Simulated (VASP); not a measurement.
NaF:

```
CELL_PARAMETERS angstrom
3.28098 0.00000 0.00000
-1.64049 2.84141 0.00000
0.00000 0.00000 8.03672
ATOMIC_POSITIONS crystal
Na 0.00000 0.00000 0.00000
Na 0.33333 0.66667 0.33333
Na 0.66667 0.33333 0.66667
F 0.66667 0.33333 0.16667
F 0.00000 0.00000 0.50000
F 0.33333 0.66667 0.83333
```

* Program: VASP 6.6.1
* Task: relaxation of cell and atoms
* Functional: PBE
* Potentials or basis: VASP PAW PBE potentials, release 64 (Na_pv, F)
* Cutoff: 600 eV
* k mesh: 9 × 9 × 4
* Occupations: gaussian, width 0.02 eV
* Spin: no spin polarisation

At the start: pressure 1.7 GPa; volume 12.49 Å³/atom.

Problem. Where does the relaxation end?

Solution. Over 4 steps the energy falls by 2.3 meV/atom and the volume is 12.94 Å³/atom (+3.6 %); space group Fm-3m (No. 225, to 0.1 Å) before and after.

Step by step:
```csv
step,energy change (eV),largest force (eV/Å),pressure (GPa),volume (Å³)
1,0.0000,0.0000,1.71,74.92
2,-0.0110,0.0000,0.75,76.37
3,-0.0138,0.0000,-0.07,77.74
4,-0.0138,0.0000,0.03,77.63
```

Final structure:
```xyz
6
Lattice="3.3200 0.0000 0.0000 -1.6600 2.8752 0.0000 0.0000 0.0000 8.1323" Properties=species:S:1:pos:R:3 pbc="T T T"
Na    0.0000    0.0000    0.0000
Na    0.0000    1.9168    2.7108
Na    1.6600    0.9584    5.4215
F     1.6600    0.9584    1.3554
F     0.0000    0.0000    4.0662
F     0.0000    1.9168    6.7769
```

Time and hardware: the PBE cell relaxation behind this (6 atoms in its input) took 93 s on one MPI rank of Intel Xeon 6975P-C (Granite Rapids). Command: `mpirun -np 1 vasp_std > vasp.out`. The host was shared with other jobs, which can slow a run.
